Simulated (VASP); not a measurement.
# AlRu (Pmmm) in VASP: single point with r2SCAN

Aim: the single point of AlRu with r2SCAN.

Everything below comes from runs of VASP 6.6.1. Logs are shortened: lines on timing, memory, paths and dates and some standing lists are left out, and cuts for length are marked.

## Step 1: The cell of the first run

The structure is orthorhombic, space group Pmmm (No. 47). The conventional cell has a = 2.927 Å, b = 2.983 Å, c = 3.038 Å, α = 90.00°, β = 90.00°, γ = 90.00°. Within 3.4 Å of Al (site symmetry mmm) lie 8 Ru at 2.58 Å and 6 Al at 2.93 to 3.04 Å. Ru (site symmetry mmm) has 8 Al at 2.58 Å and 6 Ru at 2.93 to 3.04 Å within 3.4 Å.

## Step 2: Single point, r2SCAN (strain +0.0187 x Voigt [1, -1, 0, 0, 0, 0])

POSCAR

```
AlRu
1.0
    3.0383994822      0.0000000000      0.0000000000
    0.0000000000      2.9268493294      0.0000000000
    0.0000000000      0.0000000000      2.9826244058
Al Ru
1 1
Direct
    0.0000000000      0.0000000000      0.0000000000
    0.5000000000      0.5000000000      0.5000000000
```

INCAR.step1

```
SYSTEM = AlRu
PREC     = Accurate       ! precision mode
ENCUT    = 520            ! plane-wave cutoff, eV
ISMEAR   = 0              ! smearing method
SIGMA    = 0.15           ! smearing width, eV
LREAL    = .False.        ! projectors in reciprocal space
LASPH    = .True.         ! aspherical terms in the spheres
NELM     = 100            ! most SCF steps
NBANDS   = 16             ! bands
GGA      = PE             ! functional
ALGO     = Normal         ! electronic algorithm
EDIFF    = 1E-4           ! SCF threshold, eV
LWAVE    = .True.         ! write WAVECAR
LCHARG   = .False.        ! write CHGCAR
```

INCAR.step2

```
SYSTEM = AlRu
PREC     = Accurate       ! precision mode
ENCUT    = 520            ! plane-wave cutoff, eV
EDIFF    = 1E-6           ! SCF threshold, eV
ISMEAR   = 0              ! smearing method
SIGMA    = 0.15           ! smearing width, eV
LREAL    = .False.        ! projectors in reciprocal space
LASPH    = .True.         ! aspherical terms in the spheres
NELM     = 100            ! most SCF steps
ALGO     = Normal         ! electronic algorithm
ISIF     = 2              ! what is computed and relaxed
LWAVE    = .False.        ! write WAVECAR
LCHARG   = .False.        ! write CHGCAR
METAGGA  = R2SCAN         ! meta-GGA
LMIXTAU  = .True.       
NBANDS   = 16             ! bands
ISTART   = 1
```

KPOINTS

```
regular mesh
0
Gamma
  20 20 20
  0 0 0
```

Potentials or basis: VASP PAW PBE potentials, release 64 (Al, Ru_pv).

Command:

```bash
$ cat potpaw_PBE.64/Al/POTCAR potpaw_PBE.64/Ru_pv/POTCAR > POTCAR
$ cp INCAR.step1 INCAR
$ mpirun -np 1 vasp_std > vasp.out
$ cp INCAR.step2 INCAR
$ mpirun -np 1 vasp_std > vasp.out
```

OUTCAR:

```text
SYSTEM = AlRu
   PREC = Accurate
   ENCUT = 520
   EDIFF = 1E-6
   ISMEAR = 0
   LREAL = .False.
   LASPH = .True.
   NELM = 100
   ISIF = 2
   METAGGA = R2SCAN
   ISTART = 1

 ion  position               nearest neighbor table
   1  0.000  0.000  0.000-   2 2.58   2 2.58   2 2.58   2 2.58   2 2.58   2 2.58   2 2.58   2 2.58

   2  0.500  0.500  0.500-   1 2.58   1 2.58   1 2.58   1 2.58   1 2.58   1 2.58   1 2.58   1 2.58

  LATTYP: Found a simple orthorhombic cell.
 ALAT       =     2.9268493294
 B/A-ratio  =     1.0190563538
 C/A-ratio  =     1.0381127076

  Lattice vectors:

 A1 = (   0.0000000000,   2.9268493294,   0.0000000000)
 A2 = (   0.0000000000,   0.0000000000,   2.9826244058)
 A3 = (   3.0383994822,   0.0000000000,   0.0000000000)

Analysis of symmetry for initial positions (statically):
=====================================================================
 Subroutine PRICEL returns:
 Original cell was already a primitive cell.

 Routine SETGRP: Setting up the symmetry group for a
 simple orthorhombic supercell.

 Subroutine GETGRP returns: Found  8 space group operations
 (whereof  8 operations were pure point group operations)
 out of a pool of  8 trial point group operations.

The static configuration has the point symmetry D_2h.

Analysis of symmetry for dynamics (positions and initial velocities):
=====================================================================
 Subroutine PRICEL returns:
 Original cell was already a primitive cell.

 Routine SETGRP: Setting up the symmetry group for a
 simple orthorhombic supercell.

 Subroutine GETGRP returns: Found  8 space group operations
 (whereof  8 operations were pure point group operations)
 out of a pool of  8 trial point group operations.

The dynamic configuration has the point symmetry D_2h.

 Subroutine INISYM returns: Found  8 space group operations
 (whereof  8 operations are pure point group operations),
 and found     1 'primitive' translations

----------------------------------------------------------------------------------------

                                     Primitive cell

  volume of cell :      26.5243

  direct lattice vectors                    reciprocal lattice vectors
     3.038399482  0.000000000  0.000000000     0.329120646  0.000000000  0.000000000
     0.000000000  2.926849329  0.000000000     0.000000000  0.341664325  0.000000000
     0.000000000  0.000000000  2.982624406     0.000000000  0.000000000  0.335275202

  length of vectors
     3.038399482  2.926849329  2.982624406     0.329120646  0.341664325  0.335275202

[... 76 lines left out ...]
   LSORBIT =      F    spin-orbit coupling
   LASPH  =      T    aspherical Exc in radial PAW
   ENCUT  =  520.0 eV  38.22 Ry    6.18 a.u.   5.65  5.44  5.55*2*pi/ulx,y,z
   NELM   =    100;   NELMIN=  2; NELMDL=  0     # of ELM steps
   EDIFF  = 0.1E-05   stopping-criterion for ELM
   LREAL  =      F    real-space projection
   EDIFFG = 0.1E-04   stopping-criterion for IOM
   NSW    =      0    number of steps for IOM
   IBRION =     -1    ionic relax: 0-MD 1-quasi-New 2-CG
   NFREE  =      0    steps in history (QN), initial steepest desc. (CG)
   ISIF   =      2    stress and relaxation
   ISYM   =      2    0-nonsym 1-usesym 2-fastsym
   POTIM  = 0.5000    time-step for ionic-motion
   TEBEG  =    0.0;   TEEND  =   0.0 temperature during run
   PSTRESS=    0.0 pullay stress
   NELECT =      17.0000    total number of electrons
   NUPDOWN=      -1.0000    fix difference up-down
   EMIN   =  10.00;   EMAX   =-10.00  energy-range for DOS
   EFERMI =   0.00;   METHOD = LEGACY
   ISMEAR =     0;   SIGMA  =   0.15  broadening in eV -4-tet -1-fermi 0-gaus
   EFERMI_NEDOS =   21; number of points for ismear=-14 and -15
   IALGO  =     38    algorithm
   IMIX   =      4    mixing-type and parameters
     AMIX     =   0.40;   BMIX     =  1.00
     AMIX_MAG =   1.60;   BMIX_MAG =  1.00
  volume/ion in A,a.u.               =      13.26        89.50
  Fermi-wavevector in a.u.,A,eV,Ry     =   1.411486  2.667322 27.106783  1.992292
  Thomas-Fermi vector in A             =   2.533332
   LORBIT       =      0    0 simple, 1 ext, 2 COOP (PROOUT), +10 PAW based schemes
   METAGGA = R2SCAN    functional components
   LHFCALC =     F    Hartree Fock is set to
   AEXX    =    0.0000 exact exchange contribution
   IVDW    =     0    specifies the selected vdW correction
   LEPSILON=     F    determine dielectric tensor
   LRPA    =     F    only Hartree local field effects (RPA)
 non-spin polarized calculation
 Gauss-broadening in eV      SIGMA  =   0.15
  energy-cutoff  :      520.00
  volume of cell :       26.52
 maximum number of plane-waves:       733
 NGX is ok and might be reduce to    24

 number of electron      17.0000000 magnetization

 Free energy of the ion-electron system (eV)
  ---------------------------------------------------
  ext. energy  EPLUGINS =         0.00000000
  ---------------------------------------------------
  free energy    TOTEN  =       -33.60716522 eV

  energy without entropy =      -33.58970078  energy(sigma->0) =      -33.59843300

 E-fermi :  10.7052     XC(G=0): -13.6685

 val. band max:       10.7036606424   @ k =   0.4500   0.1500   0.0500
 cond. band min:      10.7052996215   @ k =   0.3000   0.3500   0.5000
 fundamental gap:      0.0016389791
 Fermi energy:        10.7052376841

 k-point     1 :       0.0000    0.0000    0.0000
  band No.  band energies     occupation
      1     -32.4020      2.00000
      2     -32.3781      2.00000
      3     -32.3521      2.00000
      4       0.4703      2.00000
      5       6.9559      2.00000
      6       6.9665      2.00000
[... 433 lines left out ...]
      3     -32.3752      2.00000
      4       0.7307      2.00000
      5       7.0524      2.00000
      6       7.0697      2.00000
[... 8 lines left out ...]
     15      22.9451      0.00000
     16      28.2327      0.00000

 [... further k-points ...]
[... 5 lines left out ...]
  --------------------------------------------------------------------------------------
  -------------------------------------------------------------------------------------
  Total       -0.5195664      0.6446989      0.0317056      0.0000000      0.0000000      0.0000000
  in kB      -31.3839668     38.9424867      1.9151506      0.0000000      0.0000000      0.0000000
  external PRESSURE =       3.1578902 kB  Pullay stress =       0.0000000 kB

 VOLUME and BASIS-vectors are now :
 -----------------------------------------------------------------------------
  energy-cutoff  :      520.00
  volume of cell :       26.52
      direct lattice vectors                 reciprocal lattice vectors
     3.038399482  0.000000000  0.000000000     0.329120646  0.000000000  0.000000000
     0.000000000  2.926849329  0.000000000     0.000000000  0.341664325  0.000000000
     0.000000000  0.000000000  2.982624406     0.000000000  0.000000000  0.335275202

 POSITION                                       TOTAL-FORCE (eV/Angst)
 -----------------------------------------------------------------------------------
      0.00000      0.00000      0.00000         0.000000      0.000000      0.000000
      1.51920      1.46342      1.49131         0.000000      0.000000      0.000000
 -----------------------------------------------------------------------------------
    total drift:                                0.000000     -0.000000     -0.000000

  FREE ENERGIE OF THE ION-ELECTRON SYSTEM (eV)
  ---------------------------------------------------
  free  energy   TOTEN  =       -33.6071652209 eV

  energy  without entropy=      -33.5897007766  energy(sigma->0) =      -33.59843300
```

OUTCAR.step1:

```text
SYSTEM = AlRu
   PREC = Accurate
   ENCUT = 520
   ISMEAR = 0
   LREAL = .False.
   LASPH = .True.
[... 681 lines left out ...]
      0.00000      0.00000      0.00000         0.000000      0.000000      0.000000
      1.51920      1.46342      1.49131         0.000000      0.000000      0.000000
 -----------------------------------------------------------------------------------
    total drift:                                0.000000     -0.000000     -0.000000

  FREE ENERGIE OF THE ION-ELECTRON SYSTEM (eV)
  ---------------------------------------------------
  free  energy   TOTEN  =       -14.2487161138 eV

  energy  without entropy=      -14.2304903137  energy(sigma->0) =      -14.23960321
```

Wall time 10 min (1 thread of Intel Xeon Platinum 8559C (Emerald Rapids), shared host); peak memory 0.61 GiB.

What came out:

```yaml
Free_energy: -33.6072 eV
Pressure: 0.3 GPa
Band_gap_on_the_k_mesh: zero (an odd number of electrons rules out a gap without spin polarisation)
```

Stress tensor (GPa, compression positive):
```
-3.14  0.00  0.00
 0.00  3.89  0.00
 0.00  0.00  0.19
```

Levels at points of the mesh, in eV from the Fermi level:
| k point | band 7 | band 8 | band 9 | band 10 | band 11 | band 12 |
| --- | --- | --- | --- | --- | --- | --- |
| (0.00, 0.00, 0.00) | 0.04 | 0.18 | 0.30 | 5.95 | 6.55 | 7.19 |
| (0.50, 0.00, 0.00) | -1.71 | -1.47 | 0.53 | 2.21 | 7.75 | 10.36 |
| (0.00, 0.50, 0.00) | -1.96 | -1.73 | 0.35 | 2.87 | 7.70 | 10.36 |
| (0.50, 0.50, 0.00) | -1.34 | -1.33 | -1.21 | 1.72 | 5.75 | 6.84 |
| (0.00, 0.00, 0.50) | -1.95 | -1.48 | 0.44 | 2.54 | 7.71 | 10.36 |
| (0.50, 0.00, 0.50) | -1.53 | -1.11 | -1.05 | 1.62 | 5.45 | 6.69 |
| (0.00, 0.50, 0.50) | -1.45 | -1.42 | -1.30 | 1.86 | 5.99 | 6.99 |
| (0.50, 0.50, 0.50) | 1.72 | 1.96 | 3.26 | 4.22 | 4.34 | 4.48 |

Caveat: the cell differs from its parent crystal (strain +0.0187 x Voigt [1, -1, 0, 0, 0, 0]); the stress differs along the axes, from -3 to 4 GPa; the PAW data sets were made with another functional, which shifts forces and pressure a little.
